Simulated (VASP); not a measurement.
Wanted: the native input for a VASP 6.6.1 run.

```
Task                   : single point
Functional             : PBE
Dispersion             : D3(BJ)
Potentials or basis    : VASP PAW PBE potentials, release 64 (W_sv, C, O)
Cutoff                 : 520 eV
k mesh                 : 1 × 1 × 1
Occupations            : gaussian, width 0.05 eV
Spin                   : no spin polarisation
Dipole correction      : no
Further INCAR settings : ALGO = Normal; EDIFF = 1e-06; NBANDS = 49; NELMDL = -8
```

The structure of WC6O6 lies in POSCAR:

```
WC6O6
1.0
   15.0000000000      0.0000000000      0.0000000000
    0.0000000000     15.0000000000      0.0000000000
    0.0000000000      0.0000000000     15.0000000000
W C O
1 6 6
Direct
    0.5000000000      0.5000000000      0.5000000000
    0.6369828712      0.5000000000      0.5000000000
    0.3630171288      0.5000000000      0.5000000000
    0.5000000000      0.6369828712      0.5000000000
    0.5000000000      0.3630171288      0.5000000000
    0.5000000000      0.5000000000      0.6369828712
    0.5000000000      0.5000000000      0.3630171288
    0.7137821279      0.5000000000      0.5000000000
    0.2862178721      0.5000000000      0.5000000000
    0.5000000000      0.7137821279      0.5000000000
    0.5000000000      0.2862178721      0.5000000000
    0.5000000000      0.5000000000      0.7137821279
    0.5000000000      0.5000000000      0.2862178721
```

These files were run (other wordings do the same):

INCAR

```
ALGO = Normal ; EDIFF = 1E-6
ENCUT = 520 ; GGA = PE
GGA_COMPAT = False ; ISIF = 2
ISMEAR = 0 ; IVDW = 12
LASPH = True ; LCHARG = False
LREAL = False ; LWAVE = False
NBANDS = 49 ; NELM = 120
NELMDL = -8 ; PREC = Accurate
SIGMA = 0.05
```

KPOINTS

```
k-points
0
Gamma
  1 1 1
```

Potentials or basis: VASP PAW PBE potentials, release 64 (W_sv, C, O).

The run is started by

```sh
$ cat potpaw_PBE.64/W_sv/POTCAR potpaw_PBE.64/C/POTCAR potpaw_PBE.64/O/POTCAR > POTCAR
$ mpirun -np 1 vasp_gam > vasp.out
```

Results of the run:

- Largest force: 0.827 eV/Å
- Gap between the frontier levels: 3.52 eV
- Dispersion energy per atom: -0.040 eV

Caveat: spin-orbit coupling is left out, which moves the levels of the heavy elements.

It took 7.5 min on 1 thread of Intel Xeon 8481C (shared host), peak memory 2 GiB.
